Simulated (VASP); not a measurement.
## Si6C: single point with PBE

The system is Si6C.

```
Si C
1.0
     0.00000    3.87874    3.87874
     3.87874    0.00000    3.87874
     3.87874    3.87874    0.00000
Si C
6 1
Direct
  0.22701 0.77299 0.77299
  0.77299 0.22701 0.22701
  0.77299 0.22701 0.77299
  0.22701 0.77299 0.22701
  0.77299 0.77299 0.22701
  0.22701 0.22701 0.77299
  0.50000 0.50000 0.50000
```

The cell was generated, and may not be a known phase.

* Program: VASP 6.6.1
* Task: single point
* Functional: PBE
* Potentials or basis: VASP PAW PBE potentials, release 64 (Si, C)
* Cutoff: 600 eV
* k mesh: 4 × 4 × 4
* Occupations: gaussian, width 0.2 eV
* Spin: no spin polarisation
* Dipole correction: no
* Further INCAR settings: ALGO = Normal; EDIFF = 1e-06; NBANDS = 23

* Pressure: -0.1 GPa
* Largest force: 0.015 eV/Å
* Band gap on the k mesh: zero (bands 14 and 15 overlap by 0.74 eV)

Forces in eV/Å, atoms in the order of the input:
```
Si   0.015  0.000  0.000
Si  -0.015  0.000  0.000
Si   0.000  0.015  0.000
Si   0.000 -0.015  0.000
Si   0.000  0.000  0.015
Si   0.000  0.000 -0.015
C    0.000  0.000  0.000
```

Levels at points of the mesh, in eV from the Fermi level:
| k point | band 10 | band 11 | band 12 | band 13 | band 14 | band 15 | band 16 | band 17 | band 18 | band 19 |
| --- | --- | --- | --- | --- | --- | --- | --- | --- | --- | --- |
| (0.00, 0.00, 0.00) | -4.31 | -4.31 | -3.68 | -3.68 | -2.69 | 1.35 | 3.57 | 3.57 | 3.57 | 3.95 |
| (0.50, 0.00, 0.00) | -2.34 | -2.34 | -0.80 | -0.80 | -0.19 | 0.59 | 0.59 | 1.21 | 1.21 | 1.49 |
| (0.50, 0.50, 0.00) | -2.94 | -2.59 | -1.02 | -1.00 | -1.00 | 0.45 | 1.32 | 1.32 | 1.59 | 1.59 |

Wall time 39 s on 1 thread of Intel(R) Xeon(R) Processor (Emerald Rapids), with other jobs on the host, peak memory 0.3 GiB.

Caveat: semilocal functionals underestimate gaps, and a narrow one can read as zero.
